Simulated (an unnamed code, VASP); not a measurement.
**TlSbO2: VASP beside the unnamed code**

The input INCAR:

```
PREC = Accurate
ENCUT = 520
EDIFF = 1E-7
ISMEAR = -1
SIGMA = 0.02
LREAL = False
LASPH = True
NELM = 100
ALGO = Normal
ISIF = 2
LWAVE = False
LCHARG = False
GGA = PE
NBANDS = 23
```

KPOINTS

```
Automatic mesh
0
Gamma
  8 8 8
```

POSCAR

```
TlSbO2
1.0
    1.7899640871      1.0334362475      6.6390450260
   -1.7899640871      1.0334362475      6.6390450260
    0.0000000000     -2.0668724950      6.6390450260
Tl Sb O
1 1 2
Direct
    1.0000000000      0.0000000000      0.0000000000
    0.5000000000      0.5000000000      0.5000000000
    0.2271168170      0.2271168170      0.2271168170
    0.7728831830      0.7728831830      0.7728831830
```

Input for the unnamed code:

```yaml
crystal:
  lattice:
    - [1.7899640871, 1.0334362475, 6.639045026]
    - [-1.7899640871, 1.0334362475, 6.639045026]
    - [0.0, -2.066872495, 6.639045026]
  atoms:
    - { symbol: Tl, position: [1.0, 0.0, 0.0] }
    - { symbol: Sb, position: [0.5, 0.5, 0.5] }
    - { symbol: O, position: [0.227116817, 0.227116817, 0.227116817] }
    - { symbol: O, position: [0.772883183, 0.772883183, 0.772883183] }
kpoints:
  mp_grid: { grid: [8, 8, 8] }
hamiltonian:
  xc: pbe
scf:
  occupations: { method: fermi_dirac, width: 0.02 }
  n_extra_bands: 5
output:
  forces: true
  stress: true
  eigenvalues: true
```

Alike in both runs: task single point; functional PBE; k mesh 8 × 8 × 8; occupations fermi-dirac, width 0.02 eV; no spin polarisation.

|  | VASP | unnamed code |
| --- | --- | --- |
| version | VASP 6.6.1 | unnamed code |
| potentials or method | VASP PAW PBE potentials, release 64 (Tl_d, Sb, O) | plane waves, PAW |
| plane-wave cutoff (eV) | 520 | 420 |
| valence electrons in the cell | 30 | 40 |

|  | VASP | unnamed code | unnamed code less VASP |
| --- | --- | --- | --- |
| pressure (GPa) | -2.8 | -2.3 | +0.50 |
| traceless stress, the component that is largest in VASP (GPa) | 0.22 | 0.13 | -0.093 |
| rms of the force components (eV/Å) | 0.063 | 0.044 | -0.0185 |

Atom by atom the forces differ by 0.018 eV/Å (rms over components). VASP's potentials hold 30 valence electrons a cell and the unnamed code's 40, so a difference there can come from the potentials and not from the codes.

Spin-orbit coupling is off throughout.

How long it took:

|  | VASP | unnamed code |
| --- | --- | --- |
| wall time | not given | 2.8 s |
| run on | 1 core | 2 threads |
| processor | Intel Xeon 6975P-C (Granite Rapids) | Arm Neoverse V2 |
| launch command | `mpirun -np 1 vasp_std > vasp.out` | `dft run input.yaml --threads 2 --pin off --max-ram 2764MiB --backend cpu --events-out ev --progress --plain --runs-dir out` |

Each time is that of a single run on a host shared with other jobs, which can slow it. A time includes anything else that the run computed. The unnamed code was a development build.
